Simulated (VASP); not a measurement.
# C: relaxation of cell and atoms with r2SCAN

C:

```xyz
4
Lattice="1.1658 -2.0072 0.0000 1.1658 2.0072 0.0000 0.0000 0.0000 4.9969" Properties=species:S:1:pos:R:3 pbc="T T T"
C     1.1658    1.6713    3.7476
C     1.1658   -0.3359    1.2492
C     1.1658   -1.6713    1.2492
C     1.1658    0.3359    3.7476
```

* Program: VASP 6.6.1
* Task: relaxation of cell and atoms
* Functional: r2SCAN
* Potentials or basis: VASP PAW PBE potentials, release 64 (C)
* Cutoff: 600 eV
* k mesh: 20 × 20 × 8
* Occupations: gaussian, width 0.1 eV
* Spin: no spin polarisation
* Target pressure: 90 GPa
* Dipole correction: no
* Further INCAR settings: ALGO = Normal; EDIFF = 1e-06; IBRION = 2; EDIFFG = -0.008; NSW = 70; ISIF = 3

```json
{"Relaxed volume": "5.67 Å³/atom", "Relaxed cell": "a = 2.348 Å, b = 2.348 Å, c = 4.726 Å, α = 90.00°, β = 90.00°, γ = 119.54°", "Space group after relaxing (to 0.1 Å)": "Fmmm (No. 69)", "Energy change on relaxing (the run minimises the enthalpy)": "+62.3 meV/atom", "Ionic steps": "15", "Pressure after relaxing": "90.0 GPa", "Band gap on the k mesh": "zero (bands 8 and 9 overlap by 0.77 eV)"}
```

Stress tensor (GPa, compression positive):
```
89.93  0.00  0.00
 0.00 90.14  0.00
 0.00  0.00 90.06
```

Step by step:
| step | energy change (eV) | largest force (eV/Å) | pressure (GPa) | volume (Å³) |
| --- | --- | --- | --- | --- |
| 1 | 0.0000 | 0.0088 | 98.12 | 23.38 |
| 2 | -0.3258 | 0.4924 | 39.25 | 24.33 |
| 3 | -0.2836 | 0.1769 | 74.77 | 23.73 |
| 4 | 0.3911 | 0.7102 | 91.49 | 22.43 |
| 5 | 0.1889 | 0.4601 | 86.60 | 22.78 |
| 6 | 0.5624 | 2.0725 | 101.73 | 22.24 |
| 7 | 0.2410 | 0.0182 | 89.10 | 22.68 |
| 8 | 0.2421 | 0.0277 | 89.14 | 22.67 |
| 9 | 0.2882 | 0.0905 | 92.42 | 22.59 |
| 10 | 0.2562 | 0.0089 | 90.16 | 22.65 |
| 11 | 0.2560 | 0.0080 | 90.14 | 22.65 |
| 12 | 0.2517 | 0.0158 | 90.11 | 22.66 |
| 13 | 0.2521 | 0.0135 | 90.10 | 22.66 |
| 14 | 0.2465 | 0.0152 | 89.98 | 22.67 |
| 15 | 0.2493 | 0.0009 | 90.04 | 22.66 |

Final structure:
```cif
data_structure
_symmetry_space_group_name_H-M 'P 1'
_symmetry_Int_Tables_number 1
_cell_length_a 2.3476
_cell_length_b 2.3476
_cell_length_c 4.7261
_cell_angle_alpha 90.000
_cell_angle_beta 90.000
_cell_angle_gamma 119.540
_cell_volume 22.66
loop_
_atom_site_label
_atom_site_type_symbol
_atom_site_fract_x
_atom_site_fract_y
_atom_site_fract_z
_atom_site_occupancy
C1 C 0.08417 0.91583 0.75000 1
C2 C 0.58417 0.41583 0.25000 1
C3 C 0.91583 0.08417 0.25000 1
C4 C 0.41583 0.58417 0.75000 1
```

Levels at points of the mesh, in eV from the Fermi level:
| k point | band 6 | band 7 | band 8 | band 9 | band 10 | band 11 |
| --- | --- | --- | --- | --- | --- | --- |
| (0.00, 0.00, 0.00) | -3.72 | -3.51 | -3.10 | 8.30 | 9.17 | 9.35 |
| (0.50, 0.00, 0.00) | -7.60 | -4.75 | -4.75 | 3.97 | 3.97 | 8.70 |
| (0.50, 0.50, 0.00) | -7.25 | -6.28 | -1.18 | 1.31 | 4.01 | 6.76 |
| (0.00, 0.00, 0.50) | -3.61 | -3.45 | -3.45 | 8.87 | 8.87 | 9.18 |
| (0.50, 0.00, 0.50) | -7.61 | -3.10 | -3.10 | 1.66 | 1.66 | 8.45 |
| (0.50, 0.50, 0.50) | -7.70 | -2.81 | -2.81 | 1.34 | 1.34 | 8.21 |

Wall time 2.4 h on 1 thread of Oxide Virtual Turin-like Processor, with other jobs on the host, peak memory 0.24 GiB.

Caveat: the cell is relaxed towards a set pressure, so the run minimises the enthalpy, not the energy; the PAW data sets were made with another functional, which shifts forces and pressure a little.
